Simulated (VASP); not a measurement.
A run of VASP 6.6.1 is set up as follows.

File INCAR:

```
PREC = Accurate
ENCUT = 520
EDIFF = 1E-6
ISMEAR = -1
SIGMA = 0.05
LREAL = Auto
LASPH = T
NELM = 120
ALGO = Normal
ISIF = 2
LWAVE = F
LCHARG = F
GGA = PE
NBANDS = 166
GGA_COMPAT = F
```

KPOINTS

```
regular mesh
0
Gamma
  1 1 1
```

Contents of POSCAR:

```
Na7Ta8O24
1.0
    0.0000000000      8.0102090000      5.6441830000
    5.7149840000      0.0000000000      5.6441830000
    5.7149840000      8.0102090000      0.0000000000
Na Ta O
7 8 24
Direct
    0.9170986018      0.1038463250      0.3748776749
    0.6264066210      0.3656058634      0.1274313875
    0.0711368918      0.3758365674      0.6628015110
    0.3294400826      0.1379083362      0.8901785316
    0.3787096463      0.6191141308      0.8898839696
    0.1081211394      0.8828105863      0.6277273260
    0.8993994593      0.5919058368      0.3778081641
   -0.0146185491     -0.0054729327      0.0226208372
    0.2381428635      0.7108695977      0.2748899425
   -0.0347165427      0.5283752352      0.0200602460
    0.2821346116      0.2319521925      0.2239196000
    0.4833248327      0.5257140308      0.5149013060
    0.7655780233      0.2395275872      0.7338959605
    0.4938981242      0.0079814215      0.4995965524
    0.7481119342      0.7523000829      0.7477916059
    0.1465568921      0.8826088879      0.0956090738
    0.3187223923      0.6031825141      0.4242919286
    0.3941165797      0.1405755095      0.3407206761
    0.1033106241      0.3675989832      0.1269080880
    0.9372353334      0.2826577849     -0.0164978096
    0.2557019786      0.5149852936      0.2035993954
    0.7559136277      0.9669929471      0.2667812857
    1.0257991074      0.2563528002      0.4796422612
    0.4379476831      0.2774968728      0.4997931424
    0.2605916805      0.0013948639      0.2086844645
    0.7161869213      0.4791499414      0.2557602526
    0.5132878306      0.2508440198     -0.0222519538
    0.6506749897      0.4128093091      0.5931252657
    0.8781827616      0.1013035520      0.8536072579
    0.9095274176      0.6590964205      0.8179680822
    0.5769750858      0.8848839644      0.6440791963
    0.4618484918      0.7837347928      0.4724716988
    0.6922088817      1.0572737272      0.7155571329
    0.2421872389      0.4934019509      0.7742656401
    0.5400257278      0.7308756586      0.9966882331
   -0.0323723570      0.7358222628      1.0514968268
    0.7481563891      0.5169514219      0.7244518786
    0.2163094361     -0.0299582849      0.7410188933
   -0.0120648427      0.7939494840      0.4781450661
```

Potentials or basis: VASP PAW PBE potentials, release 64 (Na_pv, Ta_pv, O).

Command:

```console
$ cat potpaw_PBE.64/Na_pv/POTCAR potpaw_PBE.64/Ta_pv/POTCAR potpaw_PBE.64/O/POTCAR > POTCAR
$ mpirun -np 1 vasp_gam > vasp.out
```

Problem. Predict the band gap on the k mesh.

Solution. Zero (an odd number of electrons rules out a gap without spin polarisation).

Problem. Predict the pressure.

Solution. -6.0 GPa.

Problem. Estimate the largest force.

Solution. 3.618 eV/Å.

Stress tensor (GPa, compression positive):
```
-8.02  1.25 -0.55
 1.25 -2.78  0.11
-0.55  0.11 -7.16
```

Caveat: the k points lie up to 0.88 Å⁻¹ apart, too coarse for converged energies and pressures of a metal; spin-orbit coupling is left out, which moves the levels of the heavy elements; an odd number of electrons without spin polarisation forces a metal; a magnetic or distorted state may lie lower.

Time and hardware: the PBE single point behind this (39 atoms in its input) took 4.4 min of wall time on one MPI rank of Intel Xeon 8481C. The host was shared with other jobs.
